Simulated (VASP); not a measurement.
# TiSbSe4: single point with PBE

TiSbSe4:

```
CELL_PARAMETERS angstrom
3.60410 0.00000 0.00000
0.00000 3.60410 0.00000
0.00000 0.00000 12.60496
ATOMIC_POSITIONS crystal
Ti 0.00000 0.00000 0.00000
Sb 0.50000 0.50000 0.50000
Se 0.50000 0.50000 0.17034
Se 0.00000 0.00000 0.65261
Se 0.00000 0.00000 0.34739
Se 0.50000 0.50000 0.82966
```

The cell was generated, and may not be a known phase.

| Quantity | Value |
| --- | --- |
| Program | VASP 6.6.1 |
| Task | single point |
| Functional | PBE |
| Potentials or basis | VASP PAW PBE potentials, release 64 (Ti_sv, Sb, Se) |
| Cutoff | 500 eV |
| k mesh | 6 × 6 × 2 |
| Occupations | gaussian, width 0.1 eV |
| Spin | collinear spin |
| Starting moments | [1.0, 0.0, 0.0, 0.0, 0.0, 0.0] μB |
| Dipole correction | no |
| Further INCAR settings | ALGO = Normal; EDIFF = 1e-06; NBANDS = 34 |

```json
{
  "Pressure": "-11.0 GPa",
  "Largest force": "2.282 eV/Å",
  "Net moment": "0.00 μB per cell",
  "Valence electrons inside the program's atomic spheres": "Ti 9.84; Sb 2.19; Se 3.62, 3.65 (each value once)"
}
```

Forces on the atoms (eV/Å):
```
Ti   0.000  0.000  0.000
Sb   0.000  0.000  0.000
Se   0.000  0.000 -2.282
Se   0.000  0.000 -0.975
Se   0.000  0.000  0.975
Se   0.000  0.000  2.282
```

Stress tensor (GPa, compression positive):
```
 -9.24   0.00   0.00
  0.00  -9.24   0.00
  0.00   0.00 -14.43
```

Levels at points of the mesh, in eV from the Fermi level:
Spin up:
| k point | band 18 | band 19 | band 20 | band 21 | band 22 | band 23 |
| --- | --- | --- | --- | --- | --- | --- |
| (0.00, 0.00, 0.00) | -0.46 | 0.04 | 0.04 | 0.06 | 0.06 | 0.09 |
| (0.50, 0.00, 0.00) | -0.33 | -0.28 | -0.03 | 0.18 | 0.43 | 0.61 |
| (0.50, 0.50, 0.00) | -2.00 | -2.00 | -1.31 | -0.85 | 0.27 | 0.39 |
| (0.00, 0.00, 0.50) | -0.39 | -0.39 | -0.06 | 0.01 | 0.49 | 0.49 |
| (0.50, 0.00, 0.50) | -0.28 | -0.03 | -0.03 | 0.19 | 0.43 | 0.61 |
| (0.50, 0.50, 0.50) | -1.88 | -1.88 | -0.93 | -0.83 | -0.33 | 0.23 |
Spin down:
| k point | band 16 | band 17 | band 18 | band 19 | band 20 | band 21 | band 22 | band 23 | band 24 | band 25 |
| --- | --- | --- | --- | --- | --- | --- | --- | --- | --- | --- |
| (0.00, 0.00, 0.00) | -0.92 | -0.88 | -0.46 | 0.04 | 0.04 | 0.06 | 0.06 | 0.09 | 0.94 | 1.42 |
| (0.50, 0.00, 0.00) | -0.79 | -0.43 | -0.33 | -0.28 | -0.03 | 0.18 | 0.43 | 0.61 | 0.93 | 0.98 |
| (0.50, 0.50, 0.00) | -2.20 | -2.13 | -2.00 | -2.00 | -1.31 | -0.85 | 0.27 | 0.39 | 0.65 | 0.65 |
| (0.00, 0.00, 0.50) | -0.79 | -0.46 | -0.39 | -0.39 | -0.06 | 0.01 | 0.49 | 0.49 | 0.94 | 1.17 |
| (0.50, 0.00, 0.50) | -1.02 | -0.63 | -0.28 | -0.03 | -0.03 | 0.19 | 0.43 | 0.61 | 1.09 | 1.25 |
| (0.50, 0.50, 0.50) | -2.31 | -2.11 | -1.88 | -1.88 | -0.93 | -0.83 | -0.33 | 0.23 | 0.23 | 0.49 |

Run time: 7.5 min on 1 thread of Intel(R) Xeon(R) Processor (Emerald Rapids), with other jobs on the host, peak memory 0.42 GiB.

Caveat: the stress differs along the axes, from -14 to -9 GPa; spin-orbit coupling is left out, which moves the levels of the heavy elements; forces of over 1 eV/Å act on the atoms, so gaps and moduli don't describe the material at rest.
